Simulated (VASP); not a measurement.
# RbBr (R-3m) in VASP: further runs, part 2 of 2

VASP 6.6.1.

**3. Electric field gradients, PBEsol (equal xy, yz and zx shear strains of +1 %)**

Input file INCAR:

```
SYSTEM = RbBr
ALGO = Normal
EDIFF = 1E-8
ENCUT = 520
GGA = PS
ISIF = 2
ISMEAR = -1
LASPH = .True.
LCHARG = .False.
LEFG = .True.
LREAL = .False.
LWAVE = .False.
NBANDS = 15
NELM = 80
PREC = Accurate
SIGMA = 0.03
```

Input file KPOINTS:

```
k-points
0
Gamma
  7 7 7
  0 0 0
```

Input file POSCAR:

```
RbBr
1.0
    0.0342750000      3.4446375000      3.4446375000
    3.4446375000      0.0342750000      3.4446375000
    3.4446375000      3.4446375000      0.0342750000
Rb Br
1 1
Direct
    0.0000000000      0.0000000000      0.0000000000
    0.5000000000      0.5000000000      0.5000000000
```

Potentials or basis: VASP PAW PBE potentials, release 64 (Rb_sv, Br).

On the command line:

```
cat potpaw_PBE.64/Rb_sv/POTCAR potpaw_PBE.64/Br/POTCAR > POTCAR
mpirun -np 1 vasp_std > vasp.out
```

OUTCAR:

```text
SYSTEM = RbBr
   EDIFF = 1E-8
   ENCUT = 520
   GGA = PS
   ISIF = 2
   ISMEAR = -1
   LASPH = .True.
   LREAL = .False.
   NELM = 80
   PREC = Accurate

 ion  position               nearest neighbor table
   1  0.000  0.000  0.000-   2 3.43   2 3.43   2 3.43   2 3.43   2 3.43   2 3.43
   2  0.500  0.500  0.500-   1 3.43   1 3.43   1 3.43   1 3.43   1 3.43   1 3.43

  LATTYP: Found a trigonal (rhomboedric) cell.
 ALAT       =     4.8715736460
 COS(alpha) =     0.5099250056

  Lattice vectors:

 A1 = (   0.0342750000,   3.4446375000,   3.4446375000)
 A2 = (   3.4446375000,   0.0342750000,   3.4446375000)
 A3 = (   3.4446375000,   3.4446375000,   0.0342750000)

Analysis of symmetry for initial positions (statically):
=====================================================================
 Subroutine PRICEL returns:
 Original cell was already a primitive cell.

 Routine SETGRP: Setting up the symmetry group for a
 trigonal (rhombohedral) supercell.

 Subroutine GETGRP returns: Found 12 space group operations
 (whereof 12 operations were pure point group operations)
 out of a pool of 12 trial point group operations.

The static configuration has the point symmetry D_3d.

Analysis of symmetry for dynamics (positions and initial velocities):
=====================================================================
 Subroutine PRICEL returns:
 Original cell was already a primitive cell.

 Routine SETGRP: Setting up the symmetry group for a
 trigonal (rhombohedral) supercell.

 Subroutine GETGRP returns: Found 12 space group operations
 (whereof 12 operations were pure point group operations)
 out of a pool of 12 trial point group operations.

The dynamic configuration has the point symmetry D_3d.

 Subroutine INISYM returns: Found 12 space group operations
[... 166 lines left out ...]
     14       6.2458      0.00000
[... 401 lines left out ...]
      2     -14.0467      2.00000
      3     -10.3546      2.00000
      4     -10.3174      2.00000
      5     -10.2803      2.00000
      6      -2.5613      2.00000
      7      -2.1203      2.00000
      8      -2.0361      2.00000
      9       4.4482      0.00000
     10       4.5999      0.00000
     11       7.0444      0.00000
     12       7.0597      0.00000
     13       7.3951      0.00000
     14       7.8857      0.00000
     15       9.2315      0.00000

 [... further k-points ...]
[... 5 lines left out ...]
  --------------------------------------------------------------------------------------
  -------------------------------------------------------------------------------------
  Total       -0.0140165     -0.0140165     -0.0140165     -0.0207601     -0.0207601     -0.0207601
  in kB       -0.2788828     -0.2788828     -0.2788828     -0.4130577     -0.4130577     -0.4130577
  external PRESSURE =      -0.2788828 kB  Pullay stress =       0.0000000 kB

 VOLUME and BASIS-vectors are now :
 -----------------------------------------------------------------------------
  energy-cutoff  :      520.00
  volume of cell :       80.52
      direct lattice vectors                 reciprocal lattice vectors
     0.034275000  3.444637500  3.444637500    -0.147337782  0.145886179  0.145886179
     3.444637500  0.034275000  3.444637500     0.145886179 -0.147337782  0.145886179
     3.444637500  3.444637500  0.034275000     0.145886179  0.145886179 -0.147337782

 POSITION                                       TOTAL-FORCE (eV/Angst)
 -----------------------------------------------------------------------------------
      0.00000      0.00000      0.00000        -0.000000     -0.000000      0.000000
      3.46177      3.46177      3.46177         0.000000      0.000000     -0.000000
 -----------------------------------------------------------------------------------
    total drift:                                0.000000      0.000000      0.000000

  FREE ENERGIE OF THE ION-ELECTRON SYSTEM (eV)
  ---------------------------------------------------
  free  energy   TOTEN  =        -6.3550854519 eV

  energy  without entropy=       -6.3550854519  energy(sigma->0) =       -6.35508545

 Electric field gradients (V/A^2)
---------------------------------------------------------------------
 ion       V_xx      V_yy      V_zz      V_xy      V_xz      V_yz
---------------------------------------------------------------------
   1       0.000     0.000    -0.000    -0.933    -0.933    -0.933
   2      -0.000     0.000    -0.000     1.261     1.261     1.261
---------------------------------------------------------------------

 Electric field gradients after diagonalization (V/A^2)
 (convention: |V_zz| > |V_xx| > |V_yy|)
----------------------------------------------------------------------
 ion       V_xx      V_yy      V_zz     asymmetry (V_yy - V_xx)/ V_zz
----------------------------------------------------------------------
   1       0.933     0.933    -1.866       0.000
   2      -1.261    -1.261     2.522       0.000
----------------------------------------------------------------------

           NMR quadrupolar parameters

 Cq : quadrupolar parameter    Cq=e*Q*V_zz/h
 eta: asymmetry parameters     (V_yy - V_xx)/ V_zz
 Q  : nuclear electric quadrupole moment in mb (millibarn)
----------------------------------------------------------------------
 ion       Cq(MHz)       eta       Q (mb)
----------------------------------------------------------------------
   1      -0.005       0.000       1.000
   2       0.006       0.000       1.000
----------------------------------------------------------------------
```

stdout:

```text
POSCAR found type information on POSCAR RbBr
 POSCAR found :  2 types and       2 ions
 scaLAPACK will be used
 -----------------------------------------------------------------------------
|                                                                             |
|                                                                             |
|     You enforced a specific xc type in the INCAR file but a different       |
|     I HOPE YOU KNOW WHAT YOU ARE DOING!                                     |
|                                                                             |
 -----------------------------------------------------------------------------

 LDA part: xc-table for (Slater+PW92), standard interpolation
 POSCAR, INCAR and KPOINTS ok, starting setup
 FFT: planning ... GRIDC
 FFT: planning ... GRID_SOFT
 FFT: planning ... GRID
 WAVECAR not read
 entering main loop
ion   1

ion   2
```

Wall time 62 s (1 thread of Intel Xeon Platinum 8259CL at 2.50GHz (Skylake/Cascade Lake), shared host); peak memory 0.23 GiB.

Results:

```yaml
Free_energy: -6.3551 eV
Pressure: 0.0 GPa
Band_gap_on_the_k_mesh: 4.20 eV
Largest_electric_field_gradient_by_atom: Rb -1.9; Br +2.5 V/Å²
```

Electric field gradients, principal values (V/Å²):
| atom | least | middle | greatest (by size) |
| --- | --- | --- | --- |
| 1 Rb | 0.933 | 0.933 | -1.866 |
| 2 Br | -1.261 | -1.261 | 2.522 |

Caveat: the cell differs from its parent crystal (equal xy, yz and zx shear strains of +1 %); without QUAD_EFG the Cq values of the log hold for a quadrupole moment of 1 mb, not for the nuclei; the PAW data sets were made with another functional, which shifts forces and pressure a little. A k mesh can miss the band edges.

**4. Electric field gradients, PBEsol (equal xy, yz and zx shear strains of +2 %)**

Input file INCAR:

```
PREC = Accurate ; ENCUT = 520
EDIFF = 1E-8 ; ISMEAR = -1
SIGMA = 0.03 ; LREAL = F
LASPH = T ; NELM = 80
ALGO = Normal ; ISIF = 2
LWAVE = F ; LCHARG = F
GGA = PS ; LEFG = T
NBANDS = 15
```

Input file KPOINTS:

```
regular mesh
0
Gamma
  7 7 7
```

Input file POSCAR:

```
RbBr
1.0
    0.0685500000      3.4617750000      3.4617750000
    3.4617750000      0.0685500000      3.4617750000
    3.4617750000      3.4617750000      0.0685500000
Rb Br
1 1
Direct
    0.0000000000      0.0000000000      0.0000000000
    0.5000000000      0.5000000000      0.5000000000
```

Potentials or basis: VASP PAW PBE potentials, release 64 (Rb_sv, Br).

On the command line:

```
cat potpaw_PBE.64/Rb_sv/POTCAR potpaw_PBE.64/Br/POTCAR > POTCAR
mpirun -np 1 vasp_std > vasp.out
```

OUTCAR:

```text
PREC = Accurate
   ENCUT = 520
   EDIFF = 1E-8
   ISMEAR = -1
   LREAL = F
   LASPH = T
   NELM = 80
   ISIF = 2
   GGA = PS

 ion  position               nearest neighbor table
   1  0.000  0.000  0.000-   2 3.43   2 3.43   2 3.43   2 3.43   2 3.43   2 3.43
   2  0.500  0.500  0.500-   1 3.43   1 3.43   1 3.43   1 3.43   1 3.43   1 3.43

  LATTYP: Found a trigonal (rhomboedric) cell.
 ALAT       =     4.8961690538
 COS(alpha) =     0.5197000882

  Lattice vectors:

 A1 = (   0.0685500000,   3.4617750000,   3.4617750000)
[... 645 lines left out ...]
  free  energy   TOTEN  =        -6.3541534625 eV

  energy  without entropy=       -6.3541534625  energy(sigma->0) =       -6.35415346

 Electric field gradients (V/A^2)
---------------------------------------------------------------------
 ion       V_xx      V_yy      V_zz      V_xy      V_xz      V_yz
---------------------------------------------------------------------
   1      -0.000    -0.000    -0.000    -1.882    -1.882    -1.882
   2       0.000    -0.000     0.000     2.574     2.574     2.574
---------------------------------------------------------------------

 Electric field gradients after diagonalization (V/A^2)
 (convention: |V_zz| > |V_xx| > |V_yy|)
----------------------------------------------------------------------
 ion       V_xx      V_yy      V_zz     asymmetry (V_yy - V_xx)/ V_zz
----------------------------------------------------------------------
   1       1.882     1.882    -3.763       0.000
   2      -2.574    -2.574     5.148       0.000
----------------------------------------------------------------------

           NMR quadrupolar parameters

 Cq : quadrupolar parameter    Cq=e*Q*V_zz/h
 eta: asymmetry parameters     (V_yy - V_xx)/ V_zz
 Q  : nuclear electric quadrupole moment in mb (millibarn)
----------------------------------------------------------------------
 ion       Cq(MHz)       eta       Q (mb)
----------------------------------------------------------------------
   1      -0.009       0.000       1.000
   2       0.012       0.000       1.000
----------------------------------------------------------------------
```

OSZICAR:

```text
N       E                     dE             d eps       ncg     rms          rms(c)
DAV:   1     0.832973655018E+02    0.83297E+02   -0.65779E+03  1320   0.907E+02
DAV:   2    -0.602904037833E+00   -0.83900E+02   -0.76628E+02  1891   0.162E+02
DAV:   3    -0.640298486739E+01   -0.58001E+01   -0.57750E+01  1755   0.441E+01
DAV:   4    -0.655799506931E+01   -0.15501E+00   -0.15498E+00  1919   0.677E+00
DAV:   5    -0.655952239330E+01   -0.15273E-02   -0.15273E-02  1821   0.590E-01    0.277E+00
DAV:   6    -0.636048846096E+01    0.19903E+00   -0.23551E-01  1705   0.227E+00    0.181E+00
DAV:   7    -0.634373834075E+01    0.16750E-01   -0.10253E-01  1775   0.160E+00    0.921E-01
DAV:   8    -0.635348861577E+01   -0.97503E-02   -0.12247E-02  1471   0.638E-01    0.106E-01
DAV:   9    -0.635376724011E+01   -0.27862E-03   -0.52126E-04  1839   0.115E-01    0.593E-02
DAV:  10    -0.635414389304E+01   -0.37665E-03   -0.49382E-04  1439   0.116E-01    0.206E-02
DAV:  11    -0.635414712837E+01   -0.32353E-05   -0.22668E-05  1898   0.248E-02    0.777E-03
DAV:  12    -0.635415324005E+01   -0.61117E-05   -0.92164E-06  1439   0.165E-02    0.157E-03
DAV:  13    -0.635415345709E+01   -0.21703E-06   -0.36404E-07  1841   0.334E-03    0.214E-03
DAV:  14    -0.635415345841E+01   -0.13256E-08   -0.17992E-07  1488   0.219E-03    0.107E-03
DAV:  15    -0.635415346254E+01   -0.41239E-08   -0.16008E-08  1754   0.652E-04
   1 F= -.63541535E+01 E0= -.63541535E+01  d E =-.178238E-11
```

stdout:

```text
POSCAR found type information on POSCAR RbBr
 POSCAR found :  2 types and       2 ions
 scaLAPACK will be used
 -----------------------------------------------------------------------------
|                                                                             |
|                                                                             |
|     You enforced a specific xc type in the INCAR file but a different       |
|     I HOPE YOU KNOW WHAT YOU ARE DOING!                                     |
|                                                                             |
 -----------------------------------------------------------------------------

 LDA part: xc-table for (Slater+PW92), standard interpolation
 POSCAR, INCAR and KPOINTS ok, starting setup
 FFT: planning ... GRIDC
 FFT: planning ... GRID_SOFT
 FFT: planning ... GRID
 WAVECAR not read
 entering main loop
ion   1

ion   2
```

Run time: 62 s. Hardware: 1 thread of Intel Xeon Platinum 8259CL at 2.50GHz (Skylake/Cascade Lake), shared host; peak memory 0.22 GiB.

Results:

```yaml
Free_energy: -6.3542 eV
Pressure: 0.0 GPa
Band_gap_on_the_k_mesh: 4.19 eV
Largest_electric_field_gradient_by_atom: Rb -3.8; Br +5.1 V/Å²
```

Levels at points of the mesh, in eV from the valence-band top:
| k point | band 4 | band 5 | band 6 | band 7 | band 8 | band 9 | band 10 | band 11 | band 12 | band 13 |
| --- | --- | --- | --- | --- | --- | --- | --- | --- | --- | --- |
| (0.00, 0.00, 0.00) | -8.46 | -8.46 | -0.05 | 0.00 | 0.00 | 4.19 | 7.03 | 7.26 | 7.26 | 8.08 |

Electric field gradients, principal values (V/Å²):
```
atom   least  middle  greatest (by size)
1 Rb   1.882   1.882              -3.763
2 Br  -2.574  -2.574               5.148
```

Caveat: the cell differs from its parent crystal (equal xy, yz and zx shear strains of +2 %); without QUAD_EFG the Cq values of the log hold for a quadrupole moment of 1 mb, not for the nuclei; the PAW data sets were made with another functional, which shifts forces and pressure a little.

**5. The runs side by side**

| cell | gap on the mesh (eV) | pressure (GPa) |
| --- | --- | --- |
| a = 4.823 Å, angles 60.7°, 2 atoms | 4.19 | 0.0 |
| a = 4.872 Å, angles 59.3°, 2 atoms | 4.20 | 0.0 |
| a = 4.896 Å, angles 58.7°, 2 atoms | 4.19 | 0.0 |

Alike in all rows: task electric field gradients; level PBEsol; potentials or basis VASP PAW PBE potentials, release 64 (Rb_sv, Br); no spin polarisation; k mesh 7 × 7 × 7; cutoff (eV) 520; smearing fermi-dirac 0.03 eV.

Caveats: the PAW data sets were made with another functional, which shifts forces and pressure a little.

Absolute energies hang on the potentials; compare differences alone.
